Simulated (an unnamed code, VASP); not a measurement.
## One calculation of Pt, two programs

```
Pt
1.0
     0.01468    1.95790    1.95790
     1.95790    0.01468    1.95790
     1.97258    1.97258    0.00000
Pt
1
Direct
  0.00000 0.00000 0.00000
```

Change from the starting cell: strain +0.0150 x Voigt [0, 0, 0, 0, 0, 1], atoms carried along.

Alike in both runs: task single point; functional r2SCAN; k mesh 20 × 20 × 20; occupations gaussian, width 0.15 eV; no spin polarisation.

```csv
,VASP,unnamed code
version,VASP 6.6.1,unnamed code
potentials or method,"VASP PAW PBE potentials, release 64 (Pt)","scalar-relativistic, plane waves, PAW"
plane-wave cutoff (eV),520,500
valence electrons in the cell,10,18
```

VASP gave:

| Property | Result |
| --- | --- |
| gap on the k mesh at the Fermi level (eV) | none |
| pressure (GPa) | 6.3 |
| traceless stress, the component that is largest in VASP (GPa) | -1.15 |

Task: Which values does the unnamed code return?

Result: gap on the k mesh at the Fermi level (eV): none; pressure (GPa): 5.5; traceless stress, the component that is largest in VASP (GPa): -1.11.

VASP's potentials were made for PBE, not for r2SCAN. A gap of «none» marks a metal or a gap that the smearing closes. VASP's potentials hold 10 valence electrons a cell and the unnamed code's 18, so a difference there can come from the potentials and not from the codes.

Spin-orbit coupling is off throughout.

Time and hardware:

|  | VASP | unnamed code |
| --- | --- | --- |
| wall time | not given | 29 s |
| run on | 1 core | 1 thread |
| processor | Intel Xeon 6975P-C (Granite Rapids) | Intel Xeon Platinum 8259CL (Skylake/Cascade Lake) |
| launch command | `mpirun -np 1 vasp_std > vasp.out` | `dft run input.yaml --threads 1 --pin off --max-ram 2560MiB --backend cpu --events-out ev --progress --plain --runs-dir out` |

Each run was timed once on a shared host, so it is rough. A time includes anything else that the run computed. The unnamed code was a development build.
